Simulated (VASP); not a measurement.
Tc3Au:

```
CELL_PARAMETERS angstrom
3.90500 0.00000 0.00000
0.00000 3.90500 0.00000
0.00000 0.00000 3.90500
ATOMIC_POSITIONS crystal
Au 0.00000 0.00000 0.00000
Tc 0.00000 0.50000 0.50000
Tc 0.50000 0.00000 0.50000
Tc 0.50000 0.50000 0.00000
```

| Quantity | Value |
| --- | --- |
| Program | VASP 6.6.1 |
| Task | relaxation of volume and atoms at fixed shape |
| Functional | LDA |
| Potentials or basis | VASP PAW LDA potentials, release 64 (Au, Tc_pv) |
| Cutoff | 500 eV |
| k mesh | 5 × 5 × 5 |
| Occupations | fermi-dirac, width 0.1 eV |
| Spin | no spin polarisation |

At the start: pressure -12.3 GPa; volume 14.89 Å³/atom.

Task: How do energy, volume and symmetry change on relaxing?

Result: Over 7 steps the energy falls by 24.9 meV/atom and the volume is 14.26 Å³/atom (-4.2 %); space group Pm-3m (No. 221, to 0.1 Å) before and after.

The path:
| step | energy change (eV) | largest force (eV/Å) | pressure (GPa) | volume (Å³) |
| --- | --- | --- | --- | --- |
| 1 | 0.0000 | 0.0000 | -12.30 | 59.55 |
| 2 | 0.9416 | 0.0000 | 55.16 | 50.23 |
| 3 | -0.0993 | 0.0000 | -0.71 | 57.19 |
| 4 | -0.0996 | 0.0000 | -0.13 | 57.08 |
| 5 | -0.0996 | 0.0000 | 0.14 | 57.03 |
| 6 | -0.0996 | 0.0000 | -0.36 | 57.12 |
| 7 | -0.0996 | 0.0000 | 0.00 | 57.06 |

Final structure:
```
CELL_PARAMETERS angstrom
3.84981 0.00000 0.00000
0.00000 3.84981 0.00000
0.00000 0.00000 3.84981
ATOMIC_POSITIONS crystal
Au 0.00000 0.00000 0.00000
Tc 0.00000 0.50000 0.50000
Tc 0.50000 0.00000 0.50000
Tc 0.50000 0.50000 0.00000
```

Time and hardware: the LDA cell relaxation behind this (4 atoms in its input) took 88 s of wall time on one MPI rank of Intel Xeon 8481C. Command: `mpirun -np 1 vasp_std > vasp.out`. The host was shared with other jobs, which can slow a run.
